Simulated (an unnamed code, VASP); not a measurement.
One calculation of BaSr, two programs

The input INCAR:

```
  PREC = Accurate
  ENCUT = 600
  EDIFF = 1E-7
  ISMEAR = 0
  SIGMA = 0.1
  LREAL = False
  LASPH = True
  NELM = 100
  ALGO = Normal
  ISIF = 3
  LWAVE = False
  LCHARG = False
  GGA = CA
  IBRION = 2
  NSW = 100
  EDIFFG = -0.005
```

File KPOINTS:

```
Automatic mesh
0
Gamma
  10 10 6
```

File POSCAR:

```
BaSr
1.0
    2.5086023700     -3.4657214600      0.0000000000
    2.5086023700      3.4657214600      0.0000000000
    0.0000000000      0.0000000000      6.9208264000
Ba Sr
1 1
Direct
    0.0000000000      0.0000000000      0.0000000000
    0.5000000000      0.5000000000      0.5000000000
```

Input for the unnamed code:

```yaml
crystal:
  lattice:
    - [2.50860237, -3.46572146, 0.0]
    - [2.50860237, 3.46572146, 0.0]
    - [0.0, 0.0, 6.9208264]
  atoms:
    - { symbol: Ba, position: [0.0, 0.0, 0.0] }
    - { symbol: Sr, position: [0.5, 0.5, 0.5] }
basis:
  ecutwfc: 420
kpoints:
  mp_grid: { grid: [10, 10, 6] }
hamiltonian:
  xc: lda
scf:
  occupations: { method: gaussian, width: 0.1 }
output:
  forces: true
  stress: true
  eigenvalues: true
relax:
  adjacent_minimum: "off"
  f_tol: 0.005
  max_steps: 80
  cell: { stress_tol: 0.05 }
```

Alike in both runs: task relaxation of cell and atoms; functional LDA; k mesh 10 × 10 × 6; occupations gaussian, width 0.1 eV; no spin polarisation.

```csv
,VASP,unnamed code
version,VASP 6.6.1,unnamed code
potentials or method,"VASP PAW LDA potentials, release 64 (Ba_sv, Sr_sv), cutoff 600 eV","scalar-relativistic, plane waves, PAW"
valence electrons in the cell,20,20
```

|  | VASP | unnamed code | unnamed code less VASP |
| --- | --- | --- | --- |
| gap on the k mesh at the Fermi level, each at its own relaxed structure (eV) | none | none | - |
| relaxed volume (Å³/atom) | 50.94 | 50.74 | -0.195 |
| relaxed length of the cell vector where the two differ most in proportion (Å) | 4.046 | 4.040 | -0.0060 |

LDA's correlation is that of Perdew and Zunger in VASP and of Perdew and Wang (1992) in the unnamed code. A gap of «none» marks a metal or a gap that the smearing closes.

Spin-orbit coupling is off throughout. Noted on VASP's run: the volume moved by over 15 %.
